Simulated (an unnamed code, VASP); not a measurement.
RbCaZnC6N6: VASP beside the unnamed code

```
CELL_PARAMETERS angstrom
0.00000 5.29700 5.29700
5.29700 0.00000 5.29700
5.29700 5.29700 0.00000
ATOMIC_POSITIONS crystal
Rb 0.75000 0.75000 0.75000
Ca 0.50000 0.50000 0.50000
Zn 0.00000 0.00000 0.00000
C 0.81905 0.18095 0.18095
C 0.18095 0.18095 0.81905
C 0.81905 0.18095 0.81905
C 0.18095 0.81905 0.81905
C 0.81905 0.81905 0.18095
C 0.18095 0.81905 0.18095
N 0.70861 0.29139 0.29139
N 0.29139 0.29139 0.70861
N 0.70861 0.29139 0.70861
N 0.29139 0.70861 0.70861
N 0.70861 0.70861 0.29139
N 0.29139 0.70861 0.29139
```

Alike in both runs: task relaxation of cell and atoms; functional PBE; k mesh 4 × 4 × 4; occupations gaussian, width 0.1 eV; no spin polarisation.

|  | VASP | unnamed code |
| --- | --- | --- |
| version | VASP 6.6.1 | unnamed code |
| potentials or method | VASP PAW PBE potentials, release 64 (Rb_sv, Ca_sv, Zn, C, N) | scalar-relativistic, plane waves, PAW |
| plane-wave cutoff (eV) | 600 | 420 |
| valence electrons in the cell | 85 | 85 |

|  | VASP | unnamed code | unnamed code less VASP |
| --- | --- | --- | --- |
| relaxed volume (Å³/atom) | 25.33 | 25.09 | -0.243 |
| relaxed length of the cell vector where the two differ most in proportion (Å) | 8.130 | 8.104 | -0.0261 |

Noted on VASP's run: the standard files for N, O and F lose accuracy on very short bonds; the volume moved by over 15 %.

How long it took:

- unnamed code: 95 s of wall time on 1 thread of an Intel Xeon Platinum 8488C (Sapphire Rapids), started by `dft run input.yaml --threads 1 --pin off --max-ram 2560MiB --backend cpu --events-out ev --progress --plain --runs-dir out`.

Each time is that of a single run on a shared host, so it is rough. The unnamed code's time covers its whole relaxation, of 8 steps. The unnamed code was a development build.
